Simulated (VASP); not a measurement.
# SiGeTe2S2 (P4/mmm) in VASP: notebook

SiGeTe2S2 is run at these levels: PBE; tasks: single point, relaxation of cell and atoms.

Everything below comes from runs of VASP 6.6.1. Logs are shortened: lines on timing, memory, paths and dates and some standing lists are left out, and cuts for length are marked.

## Step 1: The cell of the first run

It takes space group P4/mmm (No. 123, tetragonal). The conventional cell has a = 4.080 Å, b = 4.080 Å, c = 8.893 Å, α = 90.00°, β = 90.00°, γ = 90.00°. Within 3.8 Å of Si (site symmetry 4/mmm) lie 4 Ge at 2.89 Å and 8 Te at 3.50 Å. Within 2.6 Å of Ge (site symmetry 4/mmm) lie 2 Te at 1.97 Å. Te (site symmetry 4mm) has 1 Ge at 1.97 Å within 2.6 Å. Within 3.8 Å of S (site symmetry mmm) lie 4 S at 2.89 Å and 4 Te at 3.21 Å.

## Step 2: Single point, PBE

Contents of INCAR:

```
SYSTEM = SiGeTe2S2
ALGO = Normal ; EDIFF = 1E-6
ENCUT = 520 ; GGA = PE
ISIF = 2 ; ISMEAR = 0
LASPH = .True. ; LCHARG = .True.
LELF = .True. ; LREAL = .False.
LVHAR = .True. ; LWAVE = .False.
NBANDS = 30 ; NELM = 100
PREC = Accurate ; SIGMA = 0.1
```

Contents of KPOINTS:

```
k-points
0
Gamma
  4 4 2
  0 0 0
```

Contents of POSCAR:

```
SiGeTe2S2
1.0
    4.0803935700      0.0000000000      0.0000000000
    0.0000000000      4.0803935700      0.0000000000
    0.0000000000      0.0000000000      8.8926164100
Si Ge Te S
1 1 2 2
Direct
    0.5000000000      0.5000000000      0.0000000000
    0.0000000000      0.0000000000      0.0000000000
    0.0000000000      0.0000000000      0.2218558700
    0.0000000000      0.0000000000      0.7781441300
    0.5000000000      0.0000000000      0.5000000000
    0.0000000000      0.5000000000      0.5000000000
```

Potentials or basis: VASP PAW PBE potentials, release 64 (Si, Ge_d, Te, S).

Command:

```bash
cat potpaw_PBE.64/Si/POTCAR potpaw_PBE.64/Ge_d/POTCAR potpaw_PBE.64/Te/POTCAR potpaw_PBE.64/S/POTCAR > POTCAR
mpirun -np 1 vasp_std > vasp.out
```

OUTCAR:

```text
SYSTEM = SiGeTe2S2
   EDIFF = 1E-6
   ENCUT = 520
   GGA = PE
   ISIF = 2
   ISMEAR = 0
   LASPH = .True.
   LREAL = .False.
   NELM = 100
   PREC = Accurate

 ion  position               nearest neighbor table
   1  0.500  0.500  0.000-   2 2.89   2 2.89   2 2.89   2 2.89
   2  0.000  0.000  0.000-   3 1.97   4 1.97   1 2.89   1 2.89   1 2.89   1 2.89
   3  0.000  0.000  0.222-   2 1.97   5 3.21   6 3.21   6 3.21   5 3.21
   4  0.000  0.000  0.778-   2 1.97   5 3.21   6 3.21   6 3.21   5 3.21
   5  0.500  0.000  0.500-   3 3.21   4 3.21   3 3.21   4 3.21
   6  0.000  0.500  0.500-   3 3.21   4 3.21   3 3.21   4 3.21

  LATTYP: Found a simple tetragonal cell.
 ALAT       =     4.0803935700
 C/A-ratio  =     2.1793526182

  Lattice vectors:

 A1 = (   4.0803935700,   0.0000000000,   0.0000000000)
 A2 = (   0.0000000000,   4.0803935700,   0.0000000000)
 A3 = (   0.0000000000,   0.0000000000,   8.8926164100)

Analysis of symmetry for initial positions (statically):
=====================================================================
 Subroutine PRICEL returns:
 Original cell was already a primitive cell.

 Routine SETGRP: Setting up the symmetry group for a
 simple tetragonal supercell.

 Subroutine GETGRP returns: Found 16 space group operations
 (whereof 16 operations were pure point group operations)
 out of a pool of 16 trial point group operations.

The static configuration has the point symmetry D_4h.

Analysis of symmetry for dynamics (positions and initial velocities):
=====================================================================
 Subroutine PRICEL returns:
 Original cell was already a primitive cell.

 Routine SETGRP: Setting up the symmetry group for a
 simple tetragonal supercell.

 Subroutine GETGRP returns: Found 16 space group operations
 (whereof 16 operations were pure point group operations)
 out of a pool of 16 trial point group operations.

The dynamic configuration has the point symmetry D_4h.

 Subroutine INISYM returns: Found 16 space group operations
 (whereof 16 operations are pure point group operations),
 and found     1 'primitive' translations

----------------------------------------------------------------------------------------

                                     Primitive cell

  volume of cell :     148.0586

  direct lattice vectors                    reciprocal lattice vectors
     4.080393570  0.000000000  0.000000000     0.245074399  0.000000000  0.000000000
     0.000000000  4.080393570  0.000000000     0.000000000  0.245074399  0.000000000
     0.000000000  0.000000000  8.892616410     0.000000000  0.000000000  0.112452843

  length of vectors
     4.080393570  4.080393570  8.892616410     0.245074399  0.245074399  0.112452843

  position of ions in fractional coordinates (direct lattice)
     0.500000000  0.500000000  0.000000000
     0.000000000  0.000000000  0.000000000
     0.000000000  0.000000000  0.221855870
     0.000000000  0.000000000  0.778144130
     0.500000000  0.000000000  0.500000000
     0.000000000  0.500000000  0.500000000

  ion indices of the primitive-cell ions
   primitive index   ion index
                 1           1
                 2           2
                 3           3
                 4           4
                 5           5
                 6           6

----------------------------------------------------------------------------------------

 KPOINTS: k-points

Automatic generation of k-mesh.
 Grid dimensions read from file:
 generate k-points for:    4    4    2

 Generating k-lattice:

  Cartesian coordinates                     Fractional coordinates (reciprocal lattice)
     0.061268600  0.000000000  0.000000000     0.250000000  0.000000000  0.000000000
     0.000000000  0.061268600  0.000000000     0.000000000  0.250000000  0.000000000
     0.000000000  0.000000000  0.056226422     0.000000000  0.000000000  0.500000000

  Length of vectors
     0.061268600  0.061268600  0.056226422

  Shift w.r.t. Gamma in fractional coordinates (k-lattice)
     0.000000000  0.000000000  0.000000000

 Subroutine IBZKPT returns following result:
 ===========================================

 Found     12 irreducible k-points:

 Following reciprocal coordinates:
            Coordinates               Weight
  0.000000  0.000000  0.000000      1.000000
  0.250000  0.000000  0.000000      4.000000
  0.500000  0.000000  0.000000      2.000000
  0.250000  0.250000  0.000000      4.000000
  0.500000  0.250000  0.000000      4.000000
  0.500000  0.500000  0.000000      1.000000
  0.000000  0.000000  0.500000      1.000000
  0.250000  0.000000  0.500000      4.000000
  0.500000  0.000000  0.500000      2.000000
  0.250000  0.250000  0.500000      4.000000
  0.500000  0.250000  0.500000      4.000000
  0.500000  0.500000  0.500000      1.000000
   k-points           NKPTS =     12   k-points in BZ     NKDIM =     12   number of bands    NBANDS=     30
   number of dos      NEDOS =    301   number of ions     NIONS =      6
   total plane-waves  NPLWV =  63000
   dimension x,y,z NGX =    30 NGY =   30 NGZ =   70
   dimension x,y,z NGXF=    60 NGYF=   60 NGZF=  140
   ions per type =               1   1   2   2
   NGX,Y,Z   is equivalent  to a cutoff of  12.22, 12.22, 13.09 a.u.
   NGXF,Y,Z  is equivalent  to a cutoff of  24.45, 24.45, 26.17 a.u.
 SYSTEM =  SiGeTe2S2
   PREC   = accura    normal or accurate (medium, high low for compatibility)
   ISTART =      0    job   : 0-new  1-cont  2-samecut
   ICHARG =      2    charge: 1-file 2-atom 10-const
   ISPIN  =      1    spin polarized calculation?
   LNONCOLLINEAR =      F non collinear calculations
   LSORBIT =      F    spin-orbit coupling
   LASPH  =      T    aspherical Exc in radial PAW
   ENCUT  =  520.0 eV  38.22 Ry    6.18 a.u.   7.59  7.59 16.53*2*pi/ulx,y,z
   NELM   =    100;   NELMIN=  2; NELMDL= -5     # of ELM steps
   EDIFF  = 0.1E-05   stopping-criterion for ELM
   LREAL  =      F    real-space projection
   EDIFFG = 0.1E-04   stopping-criterion for IOM
   NSW    =      0    number of steps for IOM
   IBRION =     -1    ionic relax: 0-MD 1-quasi-New 2-CG
   NFREE  =      0    steps in history (QN), initial steepest desc. (CG)
   ISIF   =      2    stress and relaxation
   ISYM   =      2    0-nonsym 1-usesym 2-fastsym
   POTIM  = 0.5000    time-step for ionic-motion
   TEBEG  =    0.0;   TEEND  =   0.0 temperature during run
   PSTRESS=    0.0 pullay stress
   NELECT =      42.0000    total number of electrons
   NUPDOWN=      -1.0000    fix difference up-down
   EMIN   =  10.00;   EMAX   =-10.00  energy-range for DOS
   EFERMI =   0.00;   METHOD = LEGACY
   ISMEAR =     0;   SIGMA  =   0.10  broadening in eV -4-tet -1-fermi 0-gaus
   EFERMI_NEDOS =   21; number of points for ismear=-14 and -15
   IALGO  =     38    algorithm
   IMIX   =      4    mixing-type and parameters
     AMIX     =   0.40;   BMIX     =  1.00
     AMIX_MAG =   1.60;   BMIX_MAG =  1.00
  volume/ion in A,a.u.               =      24.68       166.52
  Fermi-wavevector in a.u.,A,eV,Ry     =   1.075672  2.032726 15.742909  1.157071
  Thomas-Fermi vector in A             =   2.211535
   LORBIT       =      0    0 simple, 1 ext, 2 COOP (PROOUT), +10 PAW based schemes
   GGA     = PE    functional components
   LHFCALC =     F    Hartree Fock is set to
   AEXX    =    0.0000 exact exchange contribution
   IVDW    =     0    specifies the selected vdW correction
   LEPSILON=     F    determine dielectric tensor
   LRPA    =     F    only Hartree local field effects (RPA)
 non-spin polarized calculation
 Gauss-broadening in eV      SIGMA  =   0.10
  energy-cutoff  :      520.00
  volume of cell :      148.06
 maximum number of plane-waves:      4012
   NGX = 15   NGY = 15   NGZ = 33

 number of electron      41.9999984 magnetization

 Free energy of the ion-electron system (eV)
  ---------------------------------------------------
  ext. energy  EPLUGINS =         0.00000000
  ---------------------------------------------------
  free energy    TOTEN  =       -13.01984659 eV

  energy without entropy =      -12.98755571  energy(sigma->0) =      -13.00370115

 E-fermi :   5.5429     XC(G=0):  -9.4989

 val. band max:        5.5280480371   @ k =   0.5000   0.0000   0.5000
 cond. band min:       5.5503584260   @ k =   0.2500   0.0000   0.0000
 fundamental gap:      0.0223103889
 Fermi energy:         5.5429115971

 k-point     1 :       0.0000    0.0000    0.0000
  band No.  band energies     occupation
      1     -20.9227      2.00000
      2     -20.4993      2.00000
      3     -20.4993      2.00000
      4     -20.2219      2.00000
      5     -20.2175      2.00000
      6      -9.3612      2.00000
[... 22 lines left out ...]
     29      10.4896      0.00000
     30      11.0993      0.00000

 k-point     2 :       0.2500    0.0000    0.0000
  band No.  band energies     occupation
      1     -20.9223      2.00000
      2     -20.5000      2.00000
      3     -20.4992      2.00000
      4     -20.2227      2.00000
      5     -20.2160      2.00000
      6      -9.1239      2.00000
[... 22 lines left out ...]
     29      10.0190      0.00000
     30      11.1838      0.00000

 k-point     3 :       0.5000    0.0000    0.0000
  band No.  band energies     occupation
      1     -20.9219      2.00000
      2     -20.5007      2.00000
      3     -20.4991      2.00000
      4     -20.2235      2.00000
      5     -20.2144      2.00000
      6      -8.8379      2.00000
[... 22 lines left out ...]
     29      10.6033      0.00000
     30      12.0741      0.00000

 k-point     4 :       0.2500    0.2500    0.0000
  band No.  band energies     occupation
      1     -20.9219      2.00000
      2     -20.4999      2.00000
      3     -20.4999      2.00000
      4     -20.2237      2.00000
      5     -20.2144      2.00000
      6      -8.9119      2.00000
[... 220 lines left out ...]
     29      11.4771      0.00000
     30      11.8953      0.00000

 k-point    11 :       0.5000    0.2500    0.5000
  band No.  band energies     occupation
      1     -20.9215      2.00000
      2     -20.5006      2.00000
      3     -20.4998      2.00000
      4     -20.2246      2.00000
      5     -20.2128      2.00000
      6      -8.6356      2.00000
[... 22 lines left out ...]
     29      11.0297      0.00000
     30      11.5991      0.00000

 k-point    12 :       0.5000    0.5000    0.5000
  band No.  band energies     occupation
      1     -20.9212      2.00000
      2     -20.5006      2.00000
      3     -20.5006      2.00000
      4     -20.2257      2.00000
      5     -20.2112      2.00000
      6      -8.4580      2.00000
[... 22 lines left out ...]
     29      11.8123      0.00000
     30      12.1600      0.00000

------------------------ aborting loop because EDIFF is reached ----------------------------------------

  FORCE on cell =-STRESS in cart. coord.  units (eV):
  Direction    XX          YY          ZZ          XY          YZ          ZX
  --------------------------------------------------------------------------------------
  -------------------------------------------------------------------------------------
  Total       -3.3470052     -3.3470052     70.6515574      0.0000000      0.0000000      0.0000000
  in kB      -36.2187375    -36.2187375    764.5372563      0.0000000      0.0000000      0.0000000
  external PRESSURE =     230.6999271 kB  Pullay stress =       0.0000000 kB

 VOLUME and BASIS-vectors are now :
 -----------------------------------------------------------------------------
  energy-cutoff  :      520.00
  volume of cell :      148.06
      direct lattice vectors                 reciprocal lattice vectors
     4.080393570  0.000000000  0.000000000     0.245074399  0.000000000  0.000000000
     0.000000000  4.080393570  0.000000000     0.000000000  0.245074399  0.000000000
     0.000000000  0.000000000  8.892616410     0.000000000  0.000000000  0.112452843

 POSITION                                       TOTAL-FORCE (eV/Angst)
 -----------------------------------------------------------------------------------
      2.04020      2.04020      0.00000         0.000000      0.000000      0.000000
      0.00000      0.00000      0.00000         0.000000      0.000000      0.000000
      0.00000      0.00000      1.97288         0.000000      0.000000     16.140041
      0.00000      0.00000      6.91974        -0.000000     -0.000000    -16.140041
      2.04020      0.00000      4.44631         0.000000      0.000000      0.000000
      0.00000      2.04020      4.44631         0.000000      0.000000      0.000000
 -----------------------------------------------------------------------------------
    total drift:                                0.000000      0.000000      0.000000

  FREE ENERGIE OF THE ION-ELECTRON SYSTEM (eV)
  ---------------------------------------------------
  free  energy   TOTEN  =       -13.0198465939 eV

  energy  without entropy=      -12.9875557083  energy(sigma->0) =      -13.00370115
```

Run time: 36 s. Hardware: 1 thread of Intel Xeon 6975P-C (Granite Rapids), shared host; peak memory 0.26 GiB.

Results:

```
Free energy            : -13.0198 eV
Pressure               : 23.1 GPa
Largest force          : 16.140 eV/Å
Band gap on the k mesh : zero (band 21 reaches 6.31 eV, above the bottom of band 22 at 5.19 eV)
```

Forces in eV/Å, atoms in the order of the input:
```
Si    0.000   0.000   0.000
Ge    0.000   0.000   0.000
Te    0.000   0.000  16.140
Te    0.000   0.000 -16.140
S     0.000   0.000   0.000
S     0.000   0.000   0.000
```

Levels at points of the mesh, in eV from the Fermi level:
| k point | band 17 | band 18 | band 19 | band 20 | band 21 | band 22 | band 23 | band 24 | band 25 | band 26 |
| --- | --- | --- | --- | --- | --- | --- | --- | --- | --- | --- |
| (0.00, 0.00, 0.00) | -1.28 | -1.28 | -0.63 | -0.46 | 0.15 | 1.09 | 1.09 | 1.89 | 1.89 | 2.27 |
| (0.50, 0.00, 0.00) | -1.77 | -1.56 | -1.47 | -1.38 | -0.88 | -0.36 | -0.21 | 0.04 | 1.21 | 2.48 |
| (0.50, 0.50, 0.00) | -3.79 | -3.78 | -0.58 | -0.58 | -0.46 | -0.02 | -0.02 | 2.02 | 2.26 | 5.05 |
| (0.00, 0.00, 0.50) | -1.74 | -0.84 | -0.84 | -0.65 | -0.13 | 1.26 | 1.26 | 1.32 | 1.32 | 2.39 |
| (0.50, 0.00, 0.50) | -1.56 | -1.55 | -1.46 | -0.91 | -0.80 | -0.18 | -0.01 | 0.03 | 1.90 | 2.02 |
| (0.50, 0.50, 0.50) | -2.92 | -2.55 | -2.55 | -1.65 | -0.37 | 1.48 | 1.48 | 2.02 | 2.26 | 3.36 |

Caveat: the k points lie up to 0.38 Å⁻¹ apart; spin-orbit coupling is left out, which moves the levels of the heavy elements; forces of over 1 eV/Å act on the atoms, so gaps and moduli don't describe the material at rest.

## Step 3: Single point, PBE

This run uses another cell than the first one, of 25.95 Å³/atom, 1.052 times its volume.

Contents of INCAR:

```
PREC = Accurate
ENCUT = 520
EDIFF = 1E-7
ISMEAR = 0
SIGMA = 0.1
LREAL = False
LASPH = True
NELM = 100
ALGO = Normal
ISIF = 2
LWAVE = False
LCHARG = True
GGA = PE
LELF = True
LVHAR = True
NBANDS = 30
```

Contents of KPOINTS:

```
Automatic mesh
0
Gamma
  4 4 2
```

Contents of POSCAR:

```
SiGeTe2S2
1.0
    3.4526771035      0.0000000000      0.0000000000
    0.0000000000      3.4526771035      0.0000000000
    0.0000000000      0.0000000000     13.0602751908
Si Ge Te S
1 1 2 2
Direct
    0.5000000000      0.5000000000      0.0000000000
    0.0000000000      0.0000000000      0.0000000000
    0.0000000000      0.0000000000      0.2135646992
    0.0000000000      0.0000000000      0.7864353008
    0.5000000000      0.0000000000      0.5000000000
    0.0000000000      0.5000000000      0.5000000000
```

Potentials or basis: VASP PAW PBE potentials, release 64 (Si, Ge_d, Te, S).

Command:

```bash
cat potpaw_PBE.64/Si/POTCAR potpaw_PBE.64/Ge_d/POTCAR potpaw_PBE.64/Te/POTCAR potpaw_PBE.64/S/POTCAR > POTCAR
mpirun -np 1 vasp_std > vasp.out
```

Run time: 43 s. Hardware: 1 thread of Intel Xeon 6975P-C (Granite Rapids), shared host; peak memory 0.28 GiB.

The run converged. Its results:

| Quantity | Value |
| --- | --- |
| Free energy | -21.7927 eV |
| Pressure | 0.1 GPa |
| Largest force | 0.009 eV/Å |
| Band gap on the k mesh | zero (band 21 reaches 6.22 eV, above the bottom of band 22 at 3.35 eV) |

Forces on the atoms (eV/Å):
```
Si   0.000  0.000  0.000
Ge   0.000  0.000  0.000
Te   0.000  0.000  0.009
Te   0.000  0.000 -0.009
S    0.000  0.000  0.000
S    0.000  0.000  0.000
```

Stress tensor (GPa, compression positive):
```
-0.04  0.00  0.00
 0.00 -0.04  0.00
 0.00  0.00  0.38
```

Levels at points of the mesh, in eV from the Fermi level:
```
           k point  band 19  band 20  band 21  band 22  band 23  band 24
(0.00, 0.00, 0.00)     1.11     1.23     1.46     1.46     1.87     1.87
(0.50, 0.00, 0.00)    -0.87    -0.82    -0.51     0.18     0.87     1.71
(0.50, 0.50, 0.00)    -2.18    -1.98    -1.40    -1.40     0.22     0.74
(0.00, 0.00, 0.50)     0.88     1.11     1.46     1.46     1.86     1.86
(0.50, 0.00, 0.50)    -0.83    -0.82    -0.20     0.09     0.87     1.71
(0.50, 0.50, 0.50)    -2.29    -1.95    -1.34    -1.34     0.22     0.63
```

Caveat: the k points lie up to 0.45 Å⁻¹ apart; spin-orbit coupling is left out, which moves the levels of the heavy elements; this functional lacks dispersion, which binds the layers, so the pressure and a relaxed spacing across them are unreliable.

[end of part 1 of 3]
